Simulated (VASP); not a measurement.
# TiH6 (Pm-3m) in VASP: a series of runs

Runs on TiH6. Level: PBE. Tasks: single point.

All numbers are computed with VASP 6.6.1; they aren't measurements. Logs are shortened: lines on timing, memory, paths and dates and some standing lists are left out, and cuts for length are marked.

## (1) The cell of the first run

It takes space group Pm-3m (No. 221, cubic). The conventional cell has a = 3.265 Å, b = 3.265 Å, c = 3.265 Å, α = 90.00°, β = 90.00°, γ = 90.00°. Within 3.1 Å of Ti (site symmetry m-3m) lie 24 H at 2.36 Å. Within 1.3 Å of H (site symmetry 4mm) lie 1 H at 0.95 Å.

The cell was generated, and may not be a known phase.

## (2) Single point, PBE

Contents of INCAR:

```
PREC = Accurate
ENCUT = 500
EDIFF = 1E-6
ISMEAR = 0
SIGMA = 0.1
LREAL = F
LASPH = T
NELM = 120
ALGO = Normal
ISIF = 2
LWAVE = F
LCHARG = F
GGA = PE
NBANDS = 18
GGA_COMPAT = F
```

Contents of KPOINTS:

```
Automatic mesh
0
Gamma
  6 6 6
```

Contents of POSCAR:

```
TiH6
1.0
    3.2649248978      0.0000000000      0.0000000000
    0.0000000000      3.2649248978      0.0000000000
    0.0000000000      0.0000000000      3.2649248978
Ti H
1 6
Direct
    0.0000000000      0.0000000000      0.0000000000
    0.1448934555      0.5000000000      0.5000000000
    0.5000000000      0.1448934555      0.5000000000
    0.8551065445      0.5000000000      0.5000000000
    0.5000000000      0.8551065445      0.5000000000
    0.5000000000      0.5000000000      0.1448934555
    0.5000000000      0.5000000000      0.8551065445
```

Potentials or basis: VASP PAW PBE potentials, release 64 (Ti_sv, H).

Command:

```bash
$ cat potpaw_PBE.64/Ti_sv/POTCAR potpaw_PBE.64/H/POTCAR > POTCAR
$ mpirun -np 1 vasp_std > vasp.out
```

OUTCAR:

```text
PREC = Accurate
   ENCUT = 500
   EDIFF = 1E-6
   ISMEAR = 0
   LREAL = F
   LASPH = T
   NELM = 120
   ISIF = 2
   GGA = PE

 ion  position               nearest neighbor table
   1  0.000  0.000  0.000-
   2  0.145  0.500  0.500-
   3  0.500  0.145  0.500-
   4  0.855  0.500  0.500-
   5  0.500  0.855  0.500-
   6  0.500  0.500  0.145-
   7  0.500  0.500  0.855-

  LATTYP: Found a simple cubic cell.
 ALAT       =     3.2649248978

  Lattice vectors:

 A1 = (   3.2649248978,   0.0000000000,   0.0000000000)
 A2 = (   0.0000000000,   3.2649248978,   0.0000000000)
 A3 = (   0.0000000000,   0.0000000000,   3.2649248978)

Analysis of symmetry for initial positions (statically):
=====================================================================
 Subroutine PRICEL returns:
 Original cell was already a primitive cell.

 Routine SETGRP: Setting up the symmetry group for a
 simple cubic supercell.

 Subroutine GETGRP returns: Found 48 space group operations
 (whereof 48 operations were pure point group operations)
 out of a pool of 48 trial point group operations.

The static configuration has the point symmetry O_h .

Analysis of symmetry for dynamics (positions and initial velocities):
=====================================================================
 Subroutine PRICEL returns:
 Original cell was already a primitive cell.

 Routine SETGRP: Setting up the symmetry group for a
 simple cubic supercell.

 Subroutine GETGRP returns: Found 48 space group operations
 (whereof 48 operations were pure point group operations)
 out of a pool of 48 trial point group operations.

The dynamic configuration has the point symmetry O_h .

 Subroutine INISYM returns: Found 48 space group operations
 (whereof 48 operations are pure point group operations),
 and found     1 'primitive' translations

----------------------------------------------------------------------------------------

                                     Primitive cell

  volume of cell :      34.8032

  direct lattice vectors                    reciprocal lattice vectors
     3.264924898  0.000000000  0.000000000     0.306285759  0.000000000  0.000000000
[... 92 lines left out ...]
   LREAL  =      F    real-space projection
   EDIFFG = 0.1E-04   stopping-criterion for IOM
   NSW    =      0    number of steps for IOM
   IBRION =     -1    ionic relax: 0-MD 1-quasi-New 2-CG
   NFREE  =      0    steps in history (QN), initial steepest desc. (CG)
   ISIF   =      2    stress and relaxation
   ISYM   =      2    0-nonsym 1-usesym 2-fastsym
   POTIM  = 0.5000    time-step for ionic-motion
   TEBEG  =    0.0;   TEEND  =   0.0 temperature during run
   PSTRESS=    0.0 pullay stress
   NELECT =      18.0000    total number of electrons
   NUPDOWN=      -1.0000    fix difference up-down
   EMIN   =  10.00;   EMAX   =-10.00  energy-range for DOS
   EFERMI =   0.00;   METHOD = LEGACY
   ISMEAR =     0;   SIGMA  =   0.10  broadening in eV -4-tet -1-fermi 0-gaus
   EFERMI_NEDOS =   21; number of points for ismear=-14 and -15
   IALGO  =     38    algorithm
   IMIX   =      4    mixing-type and parameters
     AMIX     =   0.40;   BMIX     =  1.00
     AMIX_MAG =   1.60;   BMIX_MAG =  1.00
  volume/ion in A,a.u.               =       4.97        33.55
  Fermi-wavevector in a.u.,A,eV,Ry     =   1.314092  2.483274 23.495058  1.726838
  Thomas-Fermi vector in A             =   2.444369
   LORBIT       =      0    0 simple, 1 ext, 2 COOP (PROOUT), +10 PAW based schemes
   GGA     = PE    functional components
   LHFCALC =     F    Hartree Fock is set to
   AEXX    =    0.0000 exact exchange contribution
   IVDW    =     0    specifies the selected vdW correction
   LEPSILON=     F    determine dielectric tensor
   LRPA    =     F    only Hartree local field effects (RPA)
 non-spin polarized calculation
 Gauss-broadening in eV      SIGMA  =   0.10
  energy-cutoff  :      500.00
  volume of cell :       34.80
 maximum number of plane-waves:       912
 NGX is ok and might be reduce to    24
   NGX = 11   NGY = 11   NGZ = 11

 number of electron      18.0000002 magnetization

 Free energy of the ion-electron system (eV)
  ---------------------------------------------------
  ext. energy  EPLUGINS =         0.00000000
  ---------------------------------------------------
  free energy    TOTEN  =       -23.85306575 eV

  energy without entropy =      -23.83550832  energy(sigma->0) =      -23.84428704

 E-fermi :   6.8414     XC(G=0): -11.1280

 val. band max:        6.7999981764   @ k =   0.1667   0.1667   0.0000
 cond. band min:       6.8528802217   @ k =   0.5000   0.3333   0.3333
 fundamental gap:      0.0528820453
 Fermi energy:         6.8413944856

 k-point     1 :       0.0000    0.0000    0.0000
  band No.  band energies     occupation
      1     -50.6268      2.00000
      2     -26.8793      2.00000
      3     -26.8793      2.00000
      4     -26.8793      2.00000
      5      -8.0864      2.00000
      6       0.7457      2.00000
[... 397 lines left out ...]
      5      -2.2591      2.00000
      6      -2.2591      2.00000
[... 10 lines left out ...]
     17      15.4665      0.00000
     18      20.9837      0.00000

------------------------ aborting loop because EDIFF is reached ----------------------------------------

  FORCE on cell =-STRESS in cart. coord.  units (eV):
  Direction    XX          YY          ZZ          XY          YZ          ZX
  --------------------------------------------------------------------------------------
  -------------------------------------------------------------------------------------
  Total       -0.0822810     -0.0822810     -0.0822810     -0.0000000      0.0000000     -0.0000000
  in kB       -3.7878310     -3.7878310     -3.7878310     -0.0000000      0.0000000     -0.0000000
  external PRESSURE =      -3.7878310 kB  Pullay stress =       0.0000000 kB

 VOLUME and BASIS-vectors are now :
 -----------------------------------------------------------------------------
  energy-cutoff  :      500.00
  volume of cell :       34.80
      direct lattice vectors                 reciprocal lattice vectors
     3.264924898  0.000000000  0.000000000     0.306285759  0.000000000  0.000000000
     0.000000000  3.264924898  0.000000000     0.000000000  0.306285759  0.000000000
     0.000000000  0.000000000  3.264924898     0.000000000  0.000000000  0.306285759

 POSITION                                       TOTAL-FORCE (eV/Angst)
 -----------------------------------------------------------------------------------
      0.00000      0.00000      0.00000        -0.000000     -0.000000     -0.000000
      0.47307      1.63246      1.63246        -0.005515      0.000000     -0.000000
      1.63246      0.47307      1.63246         0.000000     -0.005515     -0.000000
      2.79186      1.63246      1.63246         0.005515     -0.000000     -0.000000
      1.63246      2.79186      1.63246        -0.000000      0.005515     -0.000000
      1.63246      1.63246      0.47307         0.000000      0.000000     -0.005515
      1.63246      1.63246      2.79186        -0.000000     -0.000000      0.005515
 -----------------------------------------------------------------------------------
    total drift:                                0.000000      0.000000     -0.000000

  FREE ENERGIE OF THE ION-ELECTRON SYSTEM (eV)
  ---------------------------------------------------
  free  energy   TOTEN  =       -23.8530657492 eV

  energy  without entropy=      -23.8355083250  energy(sigma->0) =      -23.84428704
```

Run time: 8.2 s. Hardware: 1 thread of Intel Xeon (Emerald Rapids), shared host; peak memory 0.14 GiB.

What came out:

```yaml
Free_energy: -23.8531 eV
Pressure: -0.4 GPa
Largest_force: 0.006 eV/Å
Band_gap_on_the_k_mesh: zero (bands 9 and 10 overlap by 2.74 eV)
```

Forces in eV/Å, atoms in the order of the input:
```
Ti   0.000  0.000  0.000
H   -0.006  0.000  0.000
H    0.000 -0.006  0.000
H    0.006  0.000  0.000
H    0.000  0.006  0.000
H    0.000  0.000 -0.006
H    0.000  0.000  0.006
```

## (3) Single point, PBE

This run uses another cell than the first one, of 8.31 Å³/atom.

Contents of INCAR:

```
SYSTEM = TiH6
PREC     = Accurate       ! precision mode
ENCUT    = 500            ! plane-wave cutoff, eV
EDIFF    = 1E-6           ! SCF threshold, eV
ISMEAR   = 0              ! smearing method
SIGMA    = 0.1            ! smearing width, eV
LREAL    = .FALSE.        ! projectors in reciprocal space
LASPH    = .TRUE.         ! aspherical terms in the spheres
NELM     = 120            ! most SCF steps
ALGO     = Normal         ! electronic algorithm
ISIF     = 2              ! what is computed and relaxed
LWAVE    = .FALSE.        ! write WAVECAR
LCHARG   = .FALSE.        ! write CHGCAR
GGA      = PE             ! functional
NBANDS   = 18             ! bands
GGA_COMPAT= .FALSE.
```

Contents of KPOINTS:

```
regular mesh
0
G
  4 4 4
  0 0 0
```

Contents of POSCAR:

```
TiH6
1.0
    3.8749542700      0.0000000000      0.0000000000
    0.0000000000      3.8749542700      0.0000000000
    0.0000000000      0.0000000000      3.8749542700
Ti H
1 6
Direct
    0.0000000000      0.0000000000      0.0000000000
    0.2043000000      0.5000000000      0.5000000000
    0.5000000000      0.2043000000      0.5000000000
    0.7957000000      0.5000000000      0.5000000000
    0.5000000000      0.7957000000      0.5000000000
    0.5000000000      0.5000000000      0.2043000000
    0.5000000000      0.5000000000      0.7957000000
```

Potentials or basis: VASP PAW PBE potentials, release 64 (Ti_sv, H).

Command:

```bash
$ cat potpaw_PBE.64/Ti_sv/POTCAR potpaw_PBE.64/H/POTCAR > POTCAR
$ mpirun -np 1 vasp_std > vasp.out
```

Wall time 8.9 s (1 thread of Intel Xeon (Emerald Rapids), shared host); peak memory 0.15 GiB.

The run converged. Its results:

```yaml
Free_energy: -20.3591 eV
Pressure: -22.5 GPa
Largest_force: 0.339 eV/Å
Band_gap_on_the_k_mesh: zero (bands 9 and 10 overlap by 1.35 eV)
```

Forces on the atoms (eV/Å):
```
Ti   0.000  0.000  0.000
H   -0.339  0.000  0.000
H    0.000 -0.339  0.000
H    0.339  0.000  0.000
H    0.000  0.339  0.000
H    0.000  0.000 -0.339
H    0.000  0.000  0.339
```

Levels at points of the mesh, in eV from the Fermi level:
```
           k point  band 5  band 6  band 7  band 8  band 9  band 10  band 11  band 12  band 13  band 14
(0.00, 0.00, 0.00)  -10.49   -2.06   -2.06   -0.13   -0.13    -0.13     0.60     0.60     0.60     1.42
(0.50, 0.00, 0.00)   -9.37   -5.93   -0.79   -0.79   -0.57    -0.47     0.66     0.82     1.92     1.92
(0.50, 0.50, 0.00)   -8.39   -5.00   -5.00   -1.03    0.21     0.21     0.21     0.83     0.85     1.90
(0.50, 0.50, 0.50)   -6.92   -4.85   -4.85   -4.85    0.88     0.88     1.35     1.35     1.35     1.99
```

Caveat: the k points lie up to 0.41 Å⁻¹ apart, too coarse for converged energies and pressures of a metal.

## (4) Single point, PBE

This run uses another cell than the first one, of 5.05 Å³/atom.

Contents of INCAR:

```
SYSTEM = TiH6
ALGO = Normal
EDIFF = 1E-6
ENCUT = 500
GGA = PE
GGA_COMPAT = .FALSE.
ISIF = 2
ISMEAR = 0
LASPH = .TRUE.
LCHARG = .FALSE.
LREAL = .FALSE.
LWAVE = .FALSE.
NBANDS = 18
NELM = 120
PREC = Accurate
SIGMA = 0.1
```

Contents of KPOINTS:

```
k-points
0
G
  4 4 4
  0 0 0
```

Contents of POSCAR:

```
TiH6
1.0
    3.2811659232      0.0000000000      0.0000000000
    0.0000000000      3.2811659232      0.0000000000
    0.0000000000      0.0000000000      3.2811659232
Ti H
1 6
Direct
    0.0000000000      0.0000000000      0.0000000000
    0.1420695103      0.5000000000      0.5000000000
    0.5000000000      0.1420695103      0.5000000000
    0.8579304897      0.5000000000      0.5000000000
    0.5000000000      0.8579304897      0.5000000000
    0.5000000000      0.5000000000      0.1420695103
    0.5000000000      0.5000000000      0.8579304897
```

Command:

```bash
$ cat potpaw_PBE.64/Ti_sv/POTCAR potpaw_PBE.64/H/POTCAR > POTCAR
$ mpirun -np 1 vasp_std > vasp.out
```

Run time: 6.8 s. Hardware: 1 thread of Intel Xeon 8481C, shared host; peak memory 0.14 GiB.

It converged, with:

```
Free energy            : -23.7613 eV
Pressure               : -0.6 GPa
Largest force          : 0.016 eV/Å
Band gap on the k mesh : zero (bands 9 and 10 overlap by 2.59 eV)
```

Forces on the atoms (eV/Å):
```
Ti   0.000  0.000  0.000
H    0.016  0.000  0.000
H    0.000  0.016  0.000
H   -0.016  0.000  0.000
H    0.000 -0.016  0.000
H    0.000  0.000  0.016
H    0.000  0.000 -0.016
```

Levels at points of the mesh, in eV from the Fermi level:
```
           k point  band 5  band 6  band 7  band 8  band 9  band 10  band 11  band 12  band 13  band 14
(0.00, 0.00, 0.00)  -14.71   -6.08   -6.08    1.42    1.42     1.42     1.42     1.42     1.56     1.56
(0.50, 0.00, 0.00)  -12.57  -10.10   -4.87   -1.04   -0.69    -0.69     1.56     2.03     4.93     5.11
(0.50, 0.50, 0.00)  -10.91   -8.90   -8.90   -2.02    0.37     0.37     1.54     2.12     2.79     3.86
(0.50, 0.50, 0.50)   -9.01   -9.01   -9.01   -5.47    1.90     1.90     1.90     2.20     2.20     2.73
```

Caveat: the k points lie up to 0.48 Å⁻¹ apart, too coarse for converged energies and pressures of a metal.

## (5) The runs side by side

```tsv
cell	k mesh	gap on the mesh (eV)	pressure (GPa)	largest force (eV/Å)
a = 3.265 Å, 7 atoms, atomic positions A	6 × 6 × 6	none	-0.4	0.01
a = 3.875 Å, 7 atoms, atomic positions B	4 × 4 × 4	none	-22.5	0.34
a = 3.281 Å, 7 atoms, atomic positions C	4 × 4 × 4	none	-0.6	0.02
```

Alike in all rows: task single point; level PBE; potentials or basis VASP PAW PBE potentials, release 64 (Ti_sv, H); no spin polarisation; cutoff (eV) 500; smearing gaussian 0.1 eV.

Caveats: some runs use coarse meshes.

Absolute energies hang on the potentials; compare differences alone.

The gap in the log of VASP goes by the Fermi energy; the results here count the filled bands.